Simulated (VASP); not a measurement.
A run of VASP 6.6.1:

Contents of INCAR:

```
SYSTEM = GaP
  PREC = Accurate
  ENCUT = 520
  EDIFF = 1E-6
  ISMEAR = 0
  SIGMA = 0.05
  LREAL = .False.
  LASPH = .True.
  NELM = 60
  ALGO = Normal
  ISIF = 2
  LWAVE = .False.
  LCHARG = .False.
  GGA = PE
  NBANDS = 26
```

KPOINTS

```
regular mesh
0
Gamma
  9 9 9
  0 0 0
```

POSCAR

```
GaP
1.0
    2.0220660515      1.1674403791      5.9382687757
   -2.0220660515      1.1674403791      5.9382687757
    0.0000000000     -2.3348807583      5.9382687757
Ga P
2 2
Direct
    0.4355841032      0.4355841032      0.4355841032
    0.5644158968      0.5644158968      0.5644158968
    0.0575077006      0.0575077006      0.0575077006
    0.9424922994      0.9424922994      0.9424922994
```

Potentials or basis: VASP PAW PBE potentials, release 64 (Ga_d, P).

Launch:

```sh
$ cat potpaw_PBE.64/Ga_d/POTCAR potpaw_PBE.64/P/POTCAR > POTCAR
$ mpirun -np 1 vasp_std > vasp.out
```

Hardware: 1 thread of AMD EPYC 9R14 (Zen 4) (shared host).

Task: How long does it take, and how much memory?

Result: Run time: 3.8 min on 1 thread of AMD EPYC 9R14 (Zen 4), on a shared host, peak memory 0.38 GiB. Counts: scf iterations 14, k points 85.
